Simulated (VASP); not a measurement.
Here is a VASP 6.6.1 calculation.

INCAR

```
ALGO = Normal
DIPOL = 0.5 0.5 0.532
EDIFF = 1E-7
EDIFFG = -0.02
ENCUT = 520
GGA = PE
GGA_COMPAT = False
IBRION = 2
IDIPOL = 3
ISIF = 2
ISMEAR = 1
IVDW = 12
LASPH = True
LCHARG = False
LDIPOL = True
LREAL = False
LWAVE = False
NELM = 120
NELMDL = -8
NELMIN = 4
NSW = 80
PREC = Accurate
SIGMA = 0.1
```

File KPOINTS:

```
k-points
0
Gamma
  12 12 1
```

The input POSCAR:

```
Zr3SiC
1.0
    3.0912746496      0.0000000000      0.0000000000
   -1.5456373248      2.6771223766      0.0000000000
    0.0000000000      0.0000000000     22.0049972221
Zr Si C
3 1 1
Selective dynamics
Direct
    0.3333333333      0.6666666667      0.3181095607  F F F
    0.6666666667      0.3333333333      0.4320344214  T T T
    0.3333333333      0.6666666667      0.5528086825  T T T
    0.3333333333      0.6666666667      0.6789452620  T T T
    1.0000000000      0.0000000000      0.6805060240  T T T
```

Potentials or basis: VASP PAW PBE potentials, release 64 (Zr_sv, Si, C).

The run is started by

```sh
$ cat potpaw_PBE.64/Zr_sv/POTCAR potpaw_PBE.64/Si/POTCAR potpaw_PBE.64/C/POTCAR > POTCAR
$ mpirun -np 1 vasp_std > vasp.out
```

Task: What does it give for the dispersion energy per atom?

Result: -0.355 eV.

Task: What does it give for the band gap on the k mesh?

Result: Zero (bands 22 and 23 overlap by 0.86 eV).

Task: Predict the energy gained by relaxing.

Result: 0.3 meV/atom.

Step by step:
```csv
step,energy change (eV),largest force on free atoms (eV/Å),pressure (GPa)
1,0.0000,0.1017,1.30
2,-0.0007,0.0763,1.29
3,-0.0014,0.0259,1.26
4,-0.0014,0.0153,1.27
```

Cost: the PBE+D3(BJ) relaxation behind this (5 atoms in its input) needed 7.6 min of wall time on one MPI rank of Intel Xeon 8259CL. The host was shared with other jobs.
